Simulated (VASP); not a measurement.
# Pb (Fm-3m) in VASP: a series of runs, part 2 of 2

VASP 6.6.1. Earlier steps stand in the parts before.

## (3) Relaxation of cell and atoms, PBE+D4

File INCAR:

```
PREC     = Accurate       # precision mode
ENCUT    = 500            # plane-wave cutoff, eV
EDIFF    = 1E-7           # SCF threshold, eV
ISMEAR   = 0              # smearing method
SIGMA    = 0.1            # smearing width, eV
LREAL    = False          # projectors in reciprocal space
LASPH    = True           # aspherical terms in the spheres
NELM     = 120            # most SCF steps
ALGO     = Normal         # electronic algorithm
ISIF     = 3              # what is computed and relaxed
LWAVE    = False          # write WAVECAR
LCHARG   = False          # write CHGCAR
GGA      = PE             # functional
IVDW     = 13             # dispersion correction
IBRION   = 2              # ionic algorithm
NSW      = 100            # ionic steps
EDIFFG   = -0.002         # ionic threshold
GGA_COMPAT= False        
NELMIN   = 4
```

File KPOINTS:

```
Automatic mesh
0
Gamma
  14 14 14
```

File POSCAR:

```
Pb
1.0
    0.0000000000      2.4650000000      2.4650000000
    2.4650000000      0.0000000000      2.4650000000
    2.4650000000      2.4650000000      0.0000000000
Pb
1
Direct
    0.0000000000      0.0000000000      0.0000000000
```

Potentials or basis: VASP PAW PBE potentials, release 64 (Pb_d).

Launch:

```bash
$ cat potpaw_PBE.64/Pb_d/POTCAR > POTCAR
$ mpirun -np 1 vasp_std > vasp.out
```

OUTCAR:

```text
PREC = Accurate
   ENCUT = 500
   EDIFF = 1E-7
   ISMEAR = 0
   LREAL = False
   LASPH = True
   NELM = 120
   ISIF = 3
   GGA = PE
   IVDW = 13
   IBRION = 2
   NSW = 100
   EDIFFG = -0.002
   NELMIN = 4

 ion  position               nearest neighbor table
   1  0.000  0.000  0.000-

  LATTYP: Found a face centered cubic cell.
 ALAT       =     4.9300000000

  Lattice vectors:

 A1 = (   0.0000000000,   2.4650000000,   2.4650000000)
 A2 = (   2.4650000000,   0.0000000000,   2.4650000000)
 A3 = (   2.4650000000,   2.4650000000,   0.0000000000)

Analysis of symmetry for initial positions (statically):
=====================================================================
 Subroutine PRICEL returns:
 Original cell was already a primitive cell.

 Routine SETGRP: Setting up the symmetry group for a
 face centered cubic supercell.

 Subroutine GETGRP returns: Found 48 space group operations
 (whereof 48 operations were pure point group operations)
 out of a pool of 48 trial point group operations.

The static configuration has the point symmetry O_h .

Analysis of symmetry for dynamics (positions and initial velocities):
=====================================================================
 Subroutine PRICEL returns:
 Original cell was already a primitive cell.

 Routine SETGRP: Setting up the symmetry group for a
 face centered cubic supercell.

 Subroutine GETGRP returns: Found 48 space group operations
 (whereof 48 operations were pure point group operations)
 out of a pool of 48 trial point group operations.

The dynamic configuration has the point symmetry O_h .

 Subroutine INISYM returns: Found 48 space group operations
 (whereof 48 operations are pure point group operations),
 and found     1 'primitive' translations

----------------------------------------------------------------------------------------

                                     Primitive cell

  volume of cell :      29.9558

  direct lattice vectors                    reciprocal lattice vectors
     0.000000000  2.465000000  2.465000000    -0.202839757  0.202839757  0.202839757
     2.465000000  0.000000000  2.465000000     0.202839757 -0.202839757  0.202839757
     2.465000000  2.465000000  0.000000000     0.202839757  0.202839757 -0.202839757

  length of vectors
     3.486036431  3.486036431  3.486036431     0.351328764  0.351328764  0.351328764

  position of ions in fractional coordinates (direct lattice)
     0.000000000  0.000000000  0.000000000

  ion indices of the primitive-cell ions
   primitive index   ion index
                 1           1

----------------------------------------------------------------------------------------

 KPOINTS: Automatic mesh

Automatic generation of k-mesh.
 Grid dimensions read from file:
 generate k-points for:   14   14   14

 Generating k-lattice:

  Cartesian coordinates                     Fractional coordinates (reciprocal lattice)
    -0.014488554  0.014488554  0.014488554     0.071428571  0.000000000  0.000000000
     0.014488554 -0.014488554  0.014488554     0.000000000  0.071428571  0.000000000
     0.014488554  0.014488554 -0.014488554     0.000000000  0.000000000  0.071428571

  Length of vectors
     0.025094912  0.025094912  0.025094912

  Shift w.r.t. Gamma in fractional coordinates (k-lattice)
     0.000000000  0.000000000  0.000000000

 Subroutine IBZKPT returns following result:
 ===========================================

 Found    104 irreducible k-points:

 Following reciprocal coordinates:
            Coordinates               Weight
  0.000000  0.000000  0.000000      1.000000
  0.071429  0.000000  0.000000      8.000000
  0.142857  0.000000  0.000000      8.000000
  0.214286  0.000000  0.000000      8.000000
  0.285714  0.000000  0.000000      8.000000
  0.357143  0.000000  0.000000      8.000000
[... 16 lines left out ...]
  0.214286  0.142857  0.000000     24.000000
  0.285714  0.142857  0.000000     24.000000
 [... further k-points ...]
   k-points           NKPTS =    104   k-points in BZ     NKDIM =    104   number of bands    NBANDS=     11
   number of dos      NEDOS =    301   number of ions     NIONS =      1
   total plane-waves  NPLWV =  21952
   dimension x,y,z NGX =    28 NGY =   28 NGZ =   28
   dimension x,y,z NGXF=    56 NGYF=   56 NGZF=   56
   ions per type =               1
   NGX,Y,Z   is equivalent  to a cutoff of  13.35, 13.35, 13.35 a.u.
   NGXF,Y,Z  is equivalent  to a cutoff of  26.71, 26.71, 26.71 a.u.
 SYSTEM =  unknown system
   PREC   = accura    normal or accurate (medium, high low for compatibility)
   ISTART =      0    job   : 0-new  1-cont  2-samecut
   ICHARG =      2    charge: 1-file 2-atom 10-const
   ISPIN  =      1    spin polarized calculation?
   LNONCOLLINEAR =      F non collinear calculations
   LSORBIT =      F    spin-orbit coupling
   LASPH  =      T    aspherical Exc in radial PAW
   ENCUT  =  500.0 eV  36.75 Ry    6.06 a.u.   6.36  6.36  6.36*2*pi/ulx,y,z
   NELM   =    120;   NELMIN=  4; NELMDL= -5     # of ELM steps
   EDIFF  = 0.1E-06   stopping-criterion for ELM
   LREAL  =      F    real-space projection
   EDIFFG = -.2E-02   stopping-criterion for IOM
   NSW    =    100    number of steps for IOM
   IBRION =      2    ionic relax: 0-MD 1-quasi-New 2-CG
   NFREE  =      1    steps in history (QN), initial steepest desc. (CG)
   ISIF   =      3    stress and relaxation
   ISYM   =      2    0-nonsym 1-usesym 2-fastsym
   POTIM  = 0.5000    time-step for ionic-motion
   TEBEG  =    0.0;   TEEND  =   0.0 temperature during run
   PSTRESS=    0.0 pullay stress
   NELECT =      14.0000    total number of electrons
   NUPDOWN=      -1.0000    fix difference up-down
   EMIN   =  10.00;   EMAX   =-10.00  energy-range for DOS
   EFERMI =   0.00;   METHOD = LEGACY
   ISMEAR =     0;   SIGMA  =   0.10  broadening in eV -4-tet -1-fermi 0-gaus
   EFERMI_NEDOS =   21; number of points for ismear=-14 and -15
   IALGO  =     38    algorithm
   IMIX   =      4    mixing-type and parameters
     AMIX     =   0.40;   BMIX     =  1.00
     AMIX_MAG =   1.60;   BMIX_MAG =  1.00
  volume/ion in A,a.u.               =      29.96       202.15
  Fermi-wavevector in a.u.,A,eV,Ry     =   1.270449  2.400801 21.960358  1.614041
  Thomas-Fermi vector in A             =   2.403436
   LORBIT       =      0    0 simple, 1 ext, 2 COOP (PROOUT), +10 PAW based schemes
   GGA     = PE    functional components
   LHFCALC =     F    Hartree Fock is set to
   AEXX    =    0.0000 exact exchange contribution
   IVDW    =    13    specifies the selected vdW correction
   LEPSILON=     F    determine dielectric tensor
   LRPA    =     F    only Hartree local field effects (RPA)
 conjugate gradient relaxation of ions
 non-spin polarized calculation
 Gauss-broadening in eV      SIGMA  =   0.10
  energy-cutoff  :      500.00
  volume of cell :       29.96
 maximum number of plane-waves:       778
 NGX is ok and might be reduce to    28

--------------------------------------- Ionic step        1  -------------------------------------------

 number of electron      13.9999999 magnetization

 Free energy of the ion-electron system (eV)
  ---------------------------------------------------
  ext. energy  EPLUGINS =         0.00000000
  ---------------------------------------------------
  free energy    TOTEN  =        -3.55005959 eV

  energy without entropy =       -3.54798451  energy(sigma->0) =       -3.54902205

------------------------ aborting loop because EDIFF is reached ----------------------------------------

  DFT-D4 for vdW energy calculation

  Edisp (eV):   -0.43584
[... 69 lines left out ...]
--------------------------------------- Ionic step        3  -------------------------------------------

 number of electron      13.9999999 magnetization

 Free energy of the ion-electron system (eV)
  ---------------------------------------------------
  ext. energy  EPLUGINS =         0.00000000
  ---------------------------------------------------
  free energy    TOTEN  =        -3.55826865 eV

  energy without entropy =       -3.55610619  energy(sigma->0) =       -3.55718742

 E-fermi :   7.2660     XC(G=0): -10.1624

 val. band max:        7.1251649553   @ k =   0.3571   0.1429   0.0714
 cond. band min:       7.2684677417   @ k =   0.3571   0.2143   0.0000
 fundamental gap:      0.1433027863
 Fermi energy:         7.2660077210

 k-point     1 :       0.0000    0.0000    0.0000
  band No.  band energies     occupation
      1      -9.8387      2.00000
      2      -9.8387      2.00000
      3      -9.8387      2.00000
      4      -9.7007      2.00000
      5      -9.7007      2.00000
      6      -4.4928      2.00000
      7      14.6113      0.00000
      8      14.6113      0.00000
      9      14.6113      0.00000
     10      16.9900      0.00000
     11      18.5100      0.00000
[... 309 lines left out ...]
 k-point    24 :       0.2857    0.1429    0.0000
  band No.  band energies     occupation
      1      -9.8790      2.00000
      2      -9.7817      2.00000
      3      -9.7539      2.00000
      4      -9.7125      2.00000
      5      -9.6324      2.00000
      6      -3.0676      2.00000
      7       8.4641      0.00000
      8      11.9394      0.00000
      9      12.1801      0.00000
     10      15.6509      0.00000
     11      17.2419      0.00000

 [... further k-points ...]

------------------------ aborting loop because EDIFF is reached ----------------------------------------

  DFT-D4 for vdW energy calculation

  Edisp (eV):   -0.42888
[... 24 lines left out ...]
  FREE ENERGIE OF THE ION-ELECTRON SYSTEM (eV)
  ---------------------------------------------------
  free  energy   TOTEN  =        -3.9871495649 eV

  energy  without entropy=       -3.9849871033  energy(sigma->0) =       -3.98606833

 reached required accuracy - stopping structural energy minimisation
```

Run time: 46 s. Hardware: 1 thread of Intel Xeon 8481C, shared host; peak memory 0.19 GiB.

Results:

```
Free energy                           : -3.9871 eV
Relaxed volume                        : 30.46 Å³/atom
Relaxed cell                          : a = 3.506 Å, b = 3.506 Å, c = 3.506 Å, α = 60.00°, β = 60.00°, γ = 60.00°
Space group after relaxing (to 0.1 Å) : Fm-3m (No. 225)
Energy gained by relaxing             : 1.3 meV/atom
Ionic steps                           : 3
Pressure after relaxing               : 0.0 GPa
Band gap on the k mesh                : zero (bands 7 and 8 overlap by 8.93 eV)
Dispersion energy per atom            : -0.429 eV
```

Step by step:
```
step  energy change (eV)  largest force (eV/Å)  pressure (GPa)  volume (Å³)
   1              0.0000                0.0000            0.80        29.96
   2             -0.0011                0.0000           -0.21        30.61
   3             -0.0013                0.0000            0.00        30.46
```

Final structure:
```yaml
crystal:
  lattice:
    - [0.00000, 2.47887, 2.47887]
    - [2.47887, 0.00000, 2.47887]
    - [2.47887, 2.47887, 0.00000]
  atoms:
    - { symbol: Pb, position: [0.00000, 0.00000, 0.00000] }
```

Caveat: spin-orbit coupling is left out, which moves the levels of the heavy elements.

The gap in the log of VASP goes by the Fermi energy; the results here count the filled bands.